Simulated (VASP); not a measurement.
A run of VASP 6.6.1 is set up as follows.

INCAR

```
SYSTEM = NaF
PREC     = Accurate       ! precision mode
ENCUT    = 520            ! plane-wave cutoff, eV
EDIFF    = 1E-7           ! SCF threshold, eV
ISMEAR   = 0              ! smearing method
SIGMA    = 0.01           ! smearing width, eV
LREAL    = .False.        ! projectors in reciprocal space
LASPH    = .True.         ! aspherical terms in the spheres
NELM     = 100            ! most SCF steps
ALGO     = Normal         ! electronic algorithm
ISIF     = 2              ! what is computed and relaxed
LWAVE    = .False.        ! write WAVECAR
LCHARG   = .False.        ! write CHGCAR
GGA      = PE             ! functional
NBANDS   = 22             ! bands
```

The input KPOINTS:

```
regular mesh
0
Gamma
  6 6 4
  0 0 0
```

The input POSCAR:

```
NaF
1.0
    4.0193238374      0.0000000000      0.0000000000
   -2.0096619187      3.4808365492      0.0000000000
    0.0000000000      0.0000000000      4.7469167942
Na F
2 2
Direct
    0.3333333333      0.6666666667     -0.0624981074
    0.6666666667      0.3333333333      0.4375018926
    0.3333333333      0.6666666667      0.4374981074
    0.6666666667      0.3333333333      0.9374981074
```

Potentials or basis: VASP PAW PBE potentials, release 64 (Na_pv, F).

Command:

```console
$ cat potpaw_PBE.64/Na_pv/POTCAR potpaw_PBE.64/F/POTCAR > POTCAR
$ mpirun -np 1 vasp_std > vasp.out
```

Estimate the band gap on the k mesh.

5.30 eV.

What does it give for the pressure?

-2.0 GPa.

Stress tensor (GPa, compression positive):
```
-1.86  0.00  0.00
 0.00 -1.86  0.00
 0.00  0.00 -2.14
```

Caveat: the structure was generated, so it needn't be the stable form of NaF.

Timing: a run of the PBE single point behind this (4 atoms in its input) needed 14 s of wall time on one MPI rank of Intel Xeon 6975P-C (Granite Rapids). The host was shared with other jobs.
